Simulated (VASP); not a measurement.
F:

```
F
1.0
     3.28556   -1.83024    0.00000
     3.28556    1.83024    0.00000
     0.00000    0.00000    6.68962
F
4
Direct
  0.91460 0.08540 0.09378
  0.58540 0.41460 0.59378
  0.41460 0.58540 0.40622
  0.08540 0.91460 0.90622
```

| Property | Result |
| --- | --- |
| Program | VASP 6.6.1 |
| Task | relaxation of cell and atoms |
| Functional | PBEsol |
| Potentials or basis | VASP PAW PBE potentials, release 64 (F) |
| Cutoff | 600 eV |
| k mesh | 8 × 8 × 4 |
| Occupations | gaussian, width 0.02 eV |
| Spin | no spin polarisation |

At the start: pressure 0.3 GPa; volume 20.11 Å³/atom.

Task: How do energy, volume and symmetry change on relaxing?

Result: Over 66 steps the energy falls by 11.9 meV/atom and the volume is 15.36 Å³/atom (-23.6 %); space group Cmce (No. 64, to 0.1 Å) before and after.

Step by step:
| step | energy change (eV) | largest force (eV/Å) | pressure (GPa) | volume (Å³) |
| --- | --- | --- | --- | --- |
| 1 | 0.0000 | 0.4135 | 0.34 | 80.45 |
| 3 | -0.0042 | 0.0103 | -0.43 | 80.56 |
| 5 | -0.0056 | 0.0189 | -0.42 | 80.06 |
| 7 | -0.0178 | 0.0431 | -0.35 | 75.69 |
| 9 | -0.0207 | 0.4137 | 1.84 | 59.80 |
| 11 | -0.0342 | 0.2914 | 0.70 | 65.31 |
| 13 | -0.0358 | 0.1780 | 0.48 | 64.70 |
| 15 | -0.0366 | 0.0459 | 0.21 | 63.89 |
| 17 | -0.0371 | 0.0348 | 0.13 | 64.16 |
| 19 | -0.0380 | 0.0728 | -0.21 | 65.41 |
| 21 | -0.0385 | 0.0434 | 0.00 | 65.77 |
| 23 | -0.0395 | 0.0361 | -0.28 | 66.55 |
| 25 | -0.0398 | 0.0403 | -0.14 | 66.80 |
| 27 | -0.0402 | 0.0294 | -0.19 | 66.86 |
| 29 | -0.0411 | 0.0761 | -0.14 | 66.78 |
| 31 | -0.0414 | 0.0839 | -0.12 | 66.65 |
| 33 | -0.0426 | 0.0429 | -0.22 | 65.69 |
| 35 | -0.0432 | 0.0792 | -0.49 | 65.46 |
| 37 | -0.0435 | 0.0667 | -0.45 | 65.34 |
| 39 | -0.0449 | 0.0113 | -0.27 | 64.79 |
| 41 | -0.0457 | 0.0958 | 0.09 | 63.86 |
| 43 | -0.0461 | 0.0106 | -0.06 | 63.31 |
| 45 | -0.0461 | 0.0104 | -0.07 | 63.40 |
| 47 | -0.0463 | 0.0048 | -0.13 | 63.50 |
| 49 | -0.0463 | 0.1024 | 0.11 | 63.50 |
| 51 | -0.0464 | 0.0468 | -0.01 | 63.50 |
| 53 | -0.0466 | 0.0272 | -0.08 | 63.50 |
| 55 | -0.0466 | 0.0133 | -0.13 | 63.50 |
| 57 | -0.0467 | 0.0057 | -0.15 | 63.41 |
| 59 | -0.0470 | 0.0405 | -0.22 | 63.05 |
| 61 | -0.0471 | 0.0947 | -0.32 | 62.55 |
| 63 | -0.0472 | 0.0866 | -0.29 | 62.44 |
| 65 | -0.0475 | 0.0534 | -0.16 | 62.01 |
| 66 | -0.0475 | 0.0097 | 0.01 | 61.44 |

Final structure:
```
F
1.0
     2.85699   -1.67931    0.00000
     2.85699    1.67931    0.00000
     0.00000    0.00000    6.40277
F
4
Direct
  0.90587 0.09413 0.09895
  0.59413 0.40587 0.59895
  0.40587 0.59413 0.40105
  0.09413 0.90587 0.90105
```

Caveat: the volume moved by over 15 % at a fixed basis, so the end points are rough; this functional lacks dispersion, which holds the molecules together, so the pressure and a relaxed volume are unreliable; the PAW data sets were made with another functional, which shifts forces and pressure a little.

Timing: the PBEsol cell relaxation behind this (4 atoms in its input) took 37 min of wall time on one MPI rank of Intel Xeon Platinum 8488C (Sapphire Rapids). Command: `mpirun -np 1 vasp_std > vasp.out`. The host was shared with other jobs.
